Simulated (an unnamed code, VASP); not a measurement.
Two plane-wave programs on InAs2

```xyz
3
Lattice="1.8465 1.0661 6.4623 -1.8465 1.0661 6.4623 0.0000 -2.1321 6.4623" Properties=species:S:1:pos:R:3 pbc="T T T"
In    0.0000    0.0000    0.0000
As    0.0000    0.0000   15.4473
As    0.0000    0.0000    3.9395
```

Alike in both runs: functional PBE; k mesh 6 × 6 × 6; occupations gaussian, width 0.1 eV; no spin polarisation.

The unnamed code relaxed the structure, and its values are those at the end. VASP's run is a single point on that final structure, the one shown.

|  | VASP | unnamed code |
| --- | --- | --- |
| version | VASP 6.6.1 | unnamed code |
| potentials or method | VASP PAW PBE potentials, release 64 (In_d, As) | scalar-relativistic, plane waves, PAW |
| plane-wave cutoff (eV) | 520 | 420 |
| valence electrons in the cell | 23 | 43 |

|  | VASP | unnamed code | unnamed code less VASP |
| --- | --- | --- | --- |
| gap on the k mesh at the Fermi level (eV) | none | none | - |
| pressure (GPa) | 0.3 | 0.2 | -0.13 |
| rms of the force components (eV/Å) | 0.019 | 0.002 | -0.0171 |

A gap of «none» marks a metal or a gap that the smearing closes. The functional is the same, so the differences come from potentials, cutoffs and numerics. VASP's potentials hold 23 valence electrons a cell and the unnamed code's 43, so a difference there can come from the potentials and not from the codes.

How long it took:

|  | unnamed code | VASP |
| --- | --- | --- |
| wall time | 69 s | not given |
| run on | 1 thread | 1 core |
| processor | Intel Xeon Platinum 8259CL (Skylake/Cascade Lake) | Intel Xeon 6975P-C (Granite Rapids) |
| launch command | `dft run input.yaml --threads 1 --pin off --max-ram 2560MiB --backend cpu --events-out ev --progress --plain --runs-dir out` | `mpirun -np 1 vasp_std > vasp.out` |

Each time is that of a single run on a host shared with other jobs, which can slow it. The unnamed code's time covers its whole relaxation, of 12 steps. The unnamed code was a development build. These times show the scale of the cost.
